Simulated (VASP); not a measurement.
# HfN (Fm-3m) in VASP: further runs, part 2 of 2

VASP 6.6.1.

## (3) Relaxation of cell and atoms, PBE+D3(BJ)

The input, INCAR:

```
SYSTEM = HfN
PREC     = Accurate       ! precision mode
ENCUT    = 600            ! plane-wave cutoff, eV
EDIFF    = 1E-7           ! SCF threshold, eV
ISMEAR   = -1             ! smearing method
SIGMA    = 0.1            ! smearing width, eV
LREAL    = .FALSE.        ! projectors in reciprocal space
LASPH    = .TRUE.         ! aspherical terms in the spheres
NELM     = 120            ! most SCF steps
ALGO     = Normal         ! electronic algorithm
ISIF     = 3              ! what is computed and relaxed
LWAVE    = .FALSE.        ! write WAVECAR
LCHARG   = .FALSE.        ! write CHGCAR
GGA      = PE             ! functional
IVDW     = 12             ! dispersion correction
IBRION   = 2              ! ionic algorithm
NSW      = 60             ! ionic steps
EDIFFG   = -0.01          ! ionic threshold
GGA_COMPAT= .FALSE.      
NELMIN   = 4
```

The input, KPOINTS:

```
Automatic mesh
0
G
  12 12 12
  0 0 0
```

The input, POSCAR:

```
HfN
1.0
    3.1904660000      0.0000000000      0.0000000000
    1.5952330000      2.7630246059      0.0000000000
    1.5952330000      0.9210082020      2.6050045806
Hf N
1 1
Direct
    0.0000000000      0.0000000000      0.0000000000
    0.5000000000      0.5000000000      0.5000000000
```

Potentials or basis: VASP PAW PBE potentials, release 64 (Hf_pv, N).

Command:

```
$ cat potpaw_PBE.64/Hf_pv/POTCAR potpaw_PBE.64/N/POTCAR > POTCAR
$ mpirun -np 1 vasp_std > vasp.out
```

OUTCAR:

```text
SYSTEM = HfN
   PREC = Accurate
   ENCUT = 600
   EDIFF = 1E-7
   ISMEAR = -1
   LREAL = .FALSE.
   LASPH = .TRUE.
   NELM = 120
   ISIF = 3
   GGA = PE
   IVDW = 12
   IBRION = 2
   NSW = 60
   EDIFFG = -0.01
   NELMIN = 4
 IVDW          = 12

 ion  position               nearest neighbor table
   1  0.000  0.000  0.000-   2 2.26   2 2.26   2 2.26   2 2.26   2 2.26   2 2.26
   2  0.500  0.500  0.500-   1 2.26   1 2.26   1 2.26   1 2.26   1 2.26   1 2.26

  LATTYP: Found a face centered cubic cell.
 ALAT       =     4.5120002875

  Lattice vectors:

 A1 = (   3.1904660000,   0.0000000000,   0.0000000000)
 A2 = (   1.5952330000,   2.7630246059,   0.0000000000)
 A3 = (   1.5952330000,   0.9210082020,   2.6050045806)

Analysis of symmetry for initial positions (statically):
=====================================================================
 Subroutine PRICEL returns:
 Original cell was already a primitive cell.
[... 256 lines left out ...]
  ---------------------------------------------------
  free energy    TOTEN  =       -21.76529982 eV

  energy without entropy =      -21.74972368  energy(sigma->0) =      -21.75751175

 E-fermi :   8.4801     XC(G=0): -12.7842

 val. band max:        8.4336322527   @ k =  -0.0833   0.0833  -0.0000
 cond. band min:       8.5656937025   @ k =  -0.1667   0.2500   0.0833
 fundamental gap:      0.1320614498
 Fermi energy:         8.4801100879

 k-point     1 :       0.0000    0.0000    0.0000
  band No.  band energies     occupation
      1     -22.6392      2.00000
      2     -22.6392      2.00000
      3     -22.6392      2.00000
      4      -9.0989      2.00000
      5       5.4297      2.00000
      6       5.4297      2.00000
      7       5.4297      2.00000
      8       8.1218      1.94593
      9       8.1218      1.94593
     10       8.1218      1.94593
     11      10.3624      0.00000
[... 309 lines left out ...]
 k-point    24 :      -0.4167    0.1667   -0.0000
  band No.  band energies     occupation
      1     -23.5269      2.00000
      2     -22.9032      2.00000
      3     -22.7633      2.00000
      4      -6.6820      2.00000
      5       0.2425      2.00000
      6       2.5018      2.00000
      7       2.5938      2.00000
      8      10.5916      0.00000
      9      11.3119      0.00000
     10      12.0105      0.00000
     11      14.7735      0.00000

 [... further k-points ...]

------------------------ aborting loop because EDIFF is reached ----------------------------------------

 Edisp (eV)   -0.78035

 E8    (eV) :    -0.3661
[... 25 lines left out ...]
  FREE ENERGIE OF THE ION-ELECTRON SYSTEM (eV)
  ---------------------------------------------------
  free  energy   TOTEN  =       -22.5456461785 eV

  energy  without entropy=      -22.5300700388  energy(sigma->0) =      -22.53785811

 reached required accuracy - stopping structural energy minimisation
```

OSZICAR:

```text
N       E                     dE             d eps       ncg     rms          rms(c)
DAV:   1     0.446977719225E+02    0.44698E+02   -0.89645E+03  1584   0.144E+03
[... 25 lines left out ...]
DAV:   1    -0.217714401171E+02   -0.17631E-01   -0.17066E-01  1593   0.425E+00    0.140E+00
DAV:   2    -0.217667531630E+02    0.46870E-02   -0.77832E-03  1641   0.865E-01    0.649E-01
DAV:   3    -0.217653548471E+02    0.13983E-02   -0.29942E-03  1737   0.537E-01    0.398E-01
DAV:   4    -0.217653095613E+02    0.45286E-04   -0.17085E-04  1998   0.138E-01    0.244E-01
DAV:   5    -0.217653005467E+02    0.90145E-05   -0.18644E-05  1855   0.371E-02    0.261E-02
DAV:   6    -0.217652996778E+02    0.86887E-06   -0.19912E-06  1992   0.145E-02    0.613E-03
DAV:   7    -0.217652998179E+02   -0.14007E-06   -0.74669E-08  1047   0.303E-03    0.229E-03
DAV:   8    -0.217652998163E+02    0.16091E-08   -0.13076E-08   903   0.129E-03
   3 F= -.22545646E+02 E0= -.22537858E+02  d E =-.678264E-03
```

CONTCAR:

```text
HfN
   1.00000000000000
     3.1842969222562147    0.0000000000000000   -0.0000000000000000
     1.5921484611281074    2.7576820278560219   -0.0000000000000684
     1.5921484611281074    0.9192273426518783    2.5999675497145032
  Hf              N
     1     1
Direct
     0.0000000000000000    0.0000000000000000    1.0000000000000000
     0.5000000000000000    0.5000000000000000    0.5000000000000000

  0.00000000E+00  0.00000000E+00  0.00000000E+00
  0.00000000E+00  0.00000000E+00  0.00000000E+00
```

Wall time 40 s (1 thread of Intel Xeon 8481C, shared host); peak memory 0.19 GiB.

What came out:

```
Free energy                           : -22.5456 eV
Relaxed volume                        : 11.42 Å³/atom
Relaxed cell                          : a = 3.184 Å, b = 3.184 Å, c = 3.184 Å, α = 60.00°, β = 60.00°, γ = 60.00°
Space group after relaxing (to 0.1 Å) : Fm-3m (No. 225)
Energy gained by relaxing             : 0.3 meV/atom
Ionic steps                           : 3
Pressure after relaxing               : 0.0 GPa
Band gap on the k mesh                : zero (an odd number of electrons rules out a gap without spin polarisation)
Dispersion energy per atom            : -0.390 eV
```

The path:
| step | energy change (eV) | largest force (eV/Å) | pressure (GPa) | volume (Å³) |
| --- | --- | --- | --- | --- |
| 1 | 0.0000 | 0.0000 | -1.62 | 22.96 |
| 2 | 0.0018 | 0.0000 | 3.20 | 22.58 |
| 3 | -0.0007 | 0.0000 | 0.01 | 22.83 |

Final structure:
```cif
data_structure
_symmetry_space_group_name_H-M 'P 1'
_symmetry_Int_Tables_number 1
_cell_length_a 3.1843
_cell_length_b 3.1843
_cell_length_c 3.1843
_cell_angle_alpha 60.000
_cell_angle_beta 60.000
_cell_angle_gamma 60.000
_cell_volume 22.83
loop_
_atom_site_label
_atom_site_type_symbol
_atom_site_fract_x
_atom_site_fract_y
_atom_site_fract_z
_atom_site_occupancy
Hf1 Hf 0.00000 0.00000 0.00000 1
N1 N 0.50000 0.50000 0.50000 1
```

Caveat: spin-orbit coupling is left out, which moves the levels of the heavy elements; an odd number of electrons without spin polarisation forces a metal; a magnetic or distorted state may lie lower.

## (4) Relaxation of cell and atoms, RPBE

The input, INCAR:

```
SYSTEM = HfN
PREC = Accurate ; ENCUT = 600
EDIFF = 1E-7 ; ISMEAR = -1
SIGMA = 0.1 ; LREAL = .False.
LASPH = .True. ; NELM = 120
ALGO = Normal ; ISIF = 3
LWAVE = .False. ; LCHARG = .False.
GGA = RP ; IBRION = 2
NSW = 60 ; EDIFFG = -0.01
GGA_COMPAT = .False. ; NELMIN = 4
```

The input, KPOINTS:

```
Automatic mesh
0
Gamma
  12 12 12
  0 0 0
```

POSCAR is that of step 3.

Command:

```
$ cat potpaw_PBE.64/Hf_pv/POTCAR potpaw_PBE.64/N/POTCAR > POTCAR
$ mpirun -np 1 vasp_std > vasp.out
```

Wall time 33 s (1 thread of Intel Xeon 8481C, shared host); peak memory 0.18 GiB.

It converged, with:

| Item | Value |
| --- | --- |
| Free energy | -20.7895 eV |
| Relaxed volume | 11.86 Å³/atom |
| Relaxed cell | a = 3.225 Å, b = 3.225 Å, c = 3.225 Å, α = 60.00°, β = 60.00°, γ = 60.00° |
| Space group after relaxing (to 0.1 Å) | Fm-3m (No. 225) |
| Energy gained by relaxing | 9.7 meV/atom |
| Ionic steps | 3 |
| Pressure after relaxing | -0.1 GPa |
| Band gap on the k mesh | zero (an odd number of electrons rules out a gap without spin polarisation) |

Step by step:
| step | energy change (eV) | largest force (eV/Å) | pressure (GPa) | volume (Å³) |
| --- | --- | --- | --- | --- |
| 1 | 0.0000 | 0.0000 | 8.69 | 22.96 |
| 2 | 0.0398 | 0.0000 | -12.92 | 25.10 |
| 3 | -0.0194 | 0.0000 | -0.12 | 23.72 |

Final structure:
```yaml
crystal:
  lattice:
    - [3.22488, 0.00000, 0.00000]
    - [1.61244, 2.79283, 0.00000]
    - [1.61244, 0.93094, 2.63310]
  atoms:
    - { symbol: Hf, position: [0.00000, 0.00000, 0.00000] }
    - { symbol: N, position: [0.50000, 0.50000, 0.50000] }
```

Levels at points of the mesh, in eV from the Fermi level:
```csv
k point,band 6,band 7,band 8,band 9,band 10,band 11
"(0.00, 0.00, 0.00)",-3.03,-3.03,-0.33,-0.33,-0.33,1.49
"(0.50, 0.00, 0.00)",-6.07,-6.07,3.15,3.57,3.57,4.23
"(0.50, 0.50, 0.00)",-3.72,-3.72,-3.69,3.95,5.24,5.31
```

Caveat: the PAW data sets were made with another functional, which shifts forces and pressure a little; spin-orbit coupling is left out, which moves the levels of the heavy elements; an odd number of electrons without spin polarisation forces a metal; a magnetic or distorted state may lie lower.

## (5) The runs side by side

```tsv
level	gap on the mesh (eV)	pressure (GPa)	relaxed volume (Å³/atom)
revPBE+D3(BJ)	none	0.0	11.35
PBE+D3(BJ)	none	0.0	11.42
RPBE	none	-0.1	11.86
```

Alike in all rows: task relaxation of cell and atoms; potentials or basis VASP PAW PBE potentials, release 64 (Hf_pv, N); no spin polarisation; cell relaxed; k mesh 12 × 12 × 12; cutoff (eV) 600; smearing fermi-dirac 0.1 eV.

Caveats: spin-orbit coupling is left out, which moves the levels of the heavy elements; an odd number of electrons without spin polarisation forces a metal; a magnetic or distorted state may lie lower; the PAW data sets were made with another functional, which shifts forces and pressure a little (at least some runs).

Total energies depend on the potentials used, so only differences within one code and one set of settings carry meaning.

The gap in the log of VASP goes by the Fermi energy; the results here count the filled bands.